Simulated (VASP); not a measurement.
# PbSe (Fm-3m) in VASP: single point with PBE

Aim: the single point of PbSe with PBE.

Everything below comes from runs of VASP 6.6.1. Logs are shortened: lines on timing, memory, paths and dates and some standing lists are left out, and cuts for length are marked.

## Step 1: The cell of the first run

It takes space group Fm-3m (No. 225, cubic). The conventional cell has a = 6.218 Å, b = 6.218 Å, c = 6.218 Å, α = 90.00°, β = 90.00°, γ = 90.00°. Pb (site symmetry m-3m) has 6 Se at 3.11 Å within 4.1 Å. Within 4.1 Å of Se (site symmetry m-3m) lie 6 Pb at 3.11 Å.

## Step 2: Single point, PBE

Input file INCAR:

```
ALGO = Normal ; EDIFF = 1E-6
ENCUT = 500 ; GGA = PE
GGA_COMPAT = False ; ISIF = 2
ISMEAR = 0 ; LASPH = True
LCHARG = False ; LREAL = False
LWAVE = False ; NBANDS = 17
NELM = 120 ; PREC = Accurate
SIGMA = 0.02
```

Input file KPOINTS:

```
k-points
0
Gamma
  10 10 10
```

Input file POSCAR:

```
PbSe
1.0
    0.0000000000      3.1088963719      3.1088963719
    3.1088963719      0.0000000000      3.1088963719
    3.1088963719      3.1088963719      0.0000000000
Pb Se
1 1
Direct
    0.0000000000      0.0000000000      0.0000000000
    0.5000000000      0.5000000000      0.5000000000
```

Potentials or basis: VASP PAW PBE potentials, release 64 (Pb_d, Se).

The run is started by

```bash
$ cat potpaw_PBE.64/Pb_d/POTCAR potpaw_PBE.64/Se/POTCAR > POTCAR
$ mpirun -np 1 vasp_std > vasp.out
```

OUTCAR:

```text
EDIFF = 1E-6
   ENCUT = 500
   GGA = PE
   ISIF = 2
   ISMEAR = 0
   LASPH = True
   LREAL = False
   NELM = 120
   PREC = Accurate

 ion  position               nearest neighbor table
   1  0.000  0.000  0.000-   2 3.11   2 3.11   2 3.11   2 3.11   2 3.11   2 3.11
   2  0.500  0.500  0.500-   1 3.11   1 3.11   1 3.11   1 3.11   1 3.11   1 3.11

  LATTYP: Found a face centered cubic cell.
 ALAT       =     6.2177927438

  Lattice vectors:

 A1 = (   0.0000000000,   3.1088963719,   3.1088963719)
 A2 = (   3.1088963719,   0.0000000000,   3.1088963719)
 A3 = (   3.1088963719,   3.1088963719,   0.0000000000)

Analysis of symmetry for initial positions (statically):
=====================================================================
 Subroutine PRICEL returns:
 Original cell was already a primitive cell.

 Routine SETGRP: Setting up the symmetry group for a
 face centered cubic supercell.

 Subroutine GETGRP returns: Found 48 space group operations
 (whereof 48 operations were pure point group operations)
 out of a pool of 48 trial point group operations.

The static configuration has the point symmetry O_h .

Analysis of symmetry for dynamics (positions and initial velocities):
=====================================================================
 Subroutine PRICEL returns:
 Original cell was already a primitive cell.

 Routine SETGRP: Setting up the symmetry group for a
 face centered cubic supercell.

 Subroutine GETGRP returns: Found 48 space group operations
 (whereof 48 operations were pure point group operations)
 out of a pool of 48 trial point group operations.

The dynamic configuration has the point symmetry O_h .

 Subroutine INISYM returns: Found 48 space group operations
 (whereof 48 operations are pure point group operations),
 and found     1 'primitive' translations

----------------------------------------------------------------------------------------

                                     Primitive cell

  volume of cell :      60.0964

  direct lattice vectors                    reciprocal lattice vectors
     0.000000000  3.108896372  3.108896372    -0.160828777  0.160828777  0.160828777
     3.108896372  0.000000000  3.108896372     0.160828777 -0.160828777  0.160828777
     3.108896372  3.108896372  0.000000000     0.160828777  0.160828777 -0.160828777

  length of vectors
     4.396643413  4.396643413  4.396643413     0.278563612  0.278563612  0.278563612

  position of ions in fractional coordinates (direct lattice)
     0.000000000  0.000000000  0.000000000
     0.500000000  0.500000000  0.500000000

  ion indices of the primitive-cell ions
   primitive index   ion index
                 1           1
                 2           2

----------------------------------------------------------------------------------------

 KPOINTS: k-points

Automatic generation of k-mesh.
 Grid dimensions read from file:
 generate k-points for:   10   10   10

 Generating k-lattice:

  Cartesian coordinates                     Fractional coordinates (reciprocal lattice)
    -0.016082878  0.016082878  0.016082878     0.100000000  0.000000000  0.000000000
     0.016082878 -0.016082878  0.016082878     0.000000000  0.100000000  0.000000000
     0.016082878  0.016082878 -0.016082878     0.000000000  0.000000000  0.100000000

  Length of vectors
     0.027856361  0.027856361  0.027856361

  Shift w.r.t. Gamma in fractional coordinates (k-lattice)
     0.000000000  0.000000000  0.000000000

 Subroutine IBZKPT returns following result:
 ===========================================

 Found     47 irreducible k-points:

 Following reciprocal coordinates:
            Coordinates               Weight
  0.000000  0.000000  0.000000      1.000000
  0.100000  0.000000  0.000000      8.000000
  0.200000  0.000000  0.000000      8.000000
  0.300000  0.000000  0.000000      8.000000
  0.400000  0.000000  0.000000      8.000000
  0.500000  0.000000  0.000000      4.000000
[... 16 lines left out ...]
  0.300000  0.300000  0.000000      6.000000
  0.400000  0.300000  0.000000     24.000000
 [... further k-points ...]
   k-points           NKPTS =     47   k-points in BZ     NKDIM =     47   number of bands    NBANDS=     17
   number of dos      NEDOS =    301   number of ions     NIONS =      2
   total plane-waves  NPLWV =  32768
   dimension x,y,z NGX =    32 NGY =   32 NGZ =   32
   dimension x,y,z NGXF=    64 NGYF=   64 NGZF=   64
   ions per type =               1   1
   NGX,Y,Z   is equivalent  to a cutoff of  12.10, 12.10, 12.10 a.u.
   NGXF,Y,Z  is equivalent  to a cutoff of  24.20, 24.20, 24.20 a.u.
 SYSTEM =  unknown system
   PREC   = accura    normal or accurate (medium, high low for compatibility)
   ISTART =      0    job   : 0-new  1-cont  2-samecut
   ICHARG =      2    charge: 1-file 2-atom 10-const
   ISPIN  =      1    spin polarized calculation?
   LNONCOLLINEAR =      F non collinear calculations
   LSORBIT =      F    spin-orbit coupling
   LASPH  =      T    aspherical Exc in radial PAW
   ENCUT  =  500.0 eV  36.75 Ry    6.06 a.u.   8.02  8.02  8.02*2*pi/ulx,y,z
   NELM   =    120;   NELMIN=  2; NELMDL= -5     # of ELM steps
   EDIFF  = 0.1E-05   stopping-criterion for ELM
   LREAL  =      F    real-space projection
   EDIFFG = 0.1E-04   stopping-criterion for IOM
   NSW    =      0    number of steps for IOM
   IBRION =     -1    ionic relax: 0-MD 1-quasi-New 2-CG
   NFREE  =      0    steps in history (QN), initial steepest desc. (CG)
   ISIF   =      2    stress and relaxation
   ISYM   =      2    0-nonsym 1-usesym 2-fastsym
   POTIM  = 0.5000    time-step for ionic-motion
   TEBEG  =    0.0;   TEEND  =   0.0 temperature during run
   PSTRESS=    0.0 pullay stress
   NELECT =      20.0000    total number of electrons
   NUPDOWN=      -1.0000    fix difference up-down
   EMIN   =  10.00;   EMAX   =-10.00  energy-range for DOS
   EFERMI =   0.00;   METHOD = LEGACY
   ISMEAR =     0;   SIGMA  =   0.02  broadening in eV -4-tet -1-fermi 0-gaus
   EFERMI_NEDOS =   21; number of points for ismear=-14 and -15
   IALGO  =     38    algorithm
   IMIX   =      4    mixing-type and parameters
     AMIX     =   0.40;   BMIX     =  1.00
     AMIX_MAG =   1.60;   BMIX_MAG =  1.00
  volume/ion in A,a.u.               =      30.05       202.78
  Fermi-wavevector in a.u.,A,eV,Ry     =   1.134493  2.143881 17.511718  1.287075
  Thomas-Fermi vector in A             =   2.271197
   LORBIT       =      0    0 simple, 1 ext, 2 COOP (PROOUT), +10 PAW based schemes
   GGA     = PE    functional components
   LHFCALC =     F    Hartree Fock is set to
   AEXX    =    0.0000 exact exchange contribution
   IVDW    =     0    specifies the selected vdW correction
   LEPSILON=     F    determine dielectric tensor
   LRPA    =     F    only Hartree local field effects (RPA)
 non-spin polarized calculation
 Gauss-broadening in eV      SIGMA  =   0.02
  energy-cutoff  :      500.00
  volume of cell :       60.10
 maximum number of plane-waves:      1542
   NGX = 17   NGY = 17   NGZ = 17

 number of electron      19.9999995 magnetization

 Free energy of the ion-electron system (eV)
  ---------------------------------------------------
  ext. energy  EPLUGINS =         0.00000000
  ---------------------------------------------------
  free energy    TOTEN  =        -8.19818598 eV

  energy without entropy =       -8.19818598  energy(sigma->0) =       -8.19818598

 E-fermi :   4.6380     XC(G=0):  -9.3151

 val. band max:        4.4675878626   @ k =   0.5000   0.0000   0.0000
 cond. band min:       4.9053157282   @ k =   0.5000   0.0000   0.0000
 fundamental gap:      0.4377278657
 Fermi energy:         4.6379522985

 k-point     1 :       0.0000    0.0000    0.0000
  band No.  band energies     occupation
      1     -12.2662      2.00000
      2     -12.2662      2.00000
      3     -12.2662      2.00000
      4     -12.2600      2.00000
      5     -12.2600      2.00000
      6      -8.7061      2.00000
[... 9 lines left out ...]
     16      11.1172      0.00000
     17      12.6184      0.00000

 k-point     2 :       0.1000    0.0000    0.0000
  band No.  band energies     occupation
      1     -12.2658      2.00000
      2     -12.2651      2.00000
      3     -12.2651      2.00000
      4     -12.2604      2.00000
      5     -12.2604      2.00000
      6      -8.6362      2.00000
[... 9 lines left out ...]
     16      11.3328      0.00000
     17      13.3423      0.00000

 k-point     3 :       0.2000    0.0000    0.0000
  band No.  band energies     occupation
      1     -12.2683      2.00000
      2     -12.2683      2.00000
      3     -12.2649      2.00000
      4     -12.2553      2.00000
      5     -12.2553      2.00000
      6      -8.4378      2.00000
[... 9 lines left out ...]
     16      11.8917      0.00000
     17      14.7384      0.00000

 k-point     4 :       0.3000    0.0000    0.0000
  band No.  band energies     occupation
      1     -12.2740      2.00000
      2     -12.2740      2.00000
      3     -12.2640      2.00000
      4     -12.2471      2.00000
      5     -12.2471      2.00000
      6      -8.1525      2.00000
[... 9 lines left out ...]
     16      12.7444      0.00000
     17      16.0185      0.00000
[... 343 lines left out ...]
      1     -12.2783      2.00000
      2     -12.2718      2.00000
      3     -12.2618      2.00000
      4     -12.2527      2.00000
      5     -12.2460      2.00000
      6      -8.0524      2.00000
[... 9 lines left out ...]
     16      13.9394      0.00000
     17      14.6107      0.00000

 k-point    23 :       0.3000    0.3000    0.0000
  band No.  band energies     occupation
      1     -12.3136      2.00000
      2     -12.2758      2.00000
      3     -12.2497      2.00000
      4     -12.2425      2.00000
      5     -12.2425      2.00000
      6      -7.9569      2.00000
[... 9 lines left out ...]
     16      14.4911      0.00000
     17      14.9838      0.00000

 k-point    24 :       0.4000    0.3000    0.0000
  band No.  band energies     occupation
      1     -12.3267      2.00000
      2     -12.2757      2.00000
      3     -12.2511      2.00000
      4     -12.2385      2.00000
      5     -12.2362      2.00000
      6      -7.7415      2.00000
[... 9 lines left out ...]
     16      15.1657      0.00000
     17      15.8805      0.00000

 [... further k-points ...]

------------------------ aborting loop because EDIFF is reached ----------------------------------------

  FORCE on cell =-STRESS in cart. coord.  units (eV):
  Direction    XX          YY          ZZ          XY          YZ          ZX
  --------------------------------------------------------------------------------------
  -------------------------------------------------------------------------------------
  Total       -0.0058892     -0.0058892     -0.0058892     -0.0000000      0.0000000      0.0000000
  in kB       -0.1570070     -0.1570070     -0.1570070     -0.0000000      0.0000000      0.0000000
  external PRESSURE =      -0.1570070 kB  Pullay stress =       0.0000000 kB

 VOLUME and BASIS-vectors are now :
 -----------------------------------------------------------------------------
  energy-cutoff  :      500.00
  volume of cell :       60.10
      direct lattice vectors                 reciprocal lattice vectors
     0.000000000  3.108896372  3.108896372    -0.160828777  0.160828777  0.160828777
     3.108896372  0.000000000  3.108896372     0.160828777 -0.160828777  0.160828777
     3.108896372  3.108896372  0.000000000     0.160828777  0.160828777 -0.160828777

 POSITION                                       TOTAL-FORCE (eV/Angst)
 -----------------------------------------------------------------------------------
      0.00000      0.00000      0.00000         0.000000      0.000000     -0.000000
      3.10890      3.10890      3.10890        -0.000000      0.000000      0.000000
 -----------------------------------------------------------------------------------
    total drift:                                0.000000     -0.000000     -0.000000

  FREE ENERGIE OF THE ION-ELECTRON SYSTEM (eV)
  ---------------------------------------------------
  free  energy   TOTEN  =        -8.1981859847 eV

  energy  without entropy=       -8.1981859847  energy(sigma->0) =       -8.19818598
```

It took 18 s on 1 thread of Intel Xeon 8481C, shared host; peak memory 0.2 GiB.

What came out:

```yaml
Free_energy: -8.1982 eV
Pressure: 0.0 GPa
Band_gap_on_the_k_mesh: 0.44 eV
```

Caveat: spin-orbit coupling is left out, which moves the levels of the heavy elements.
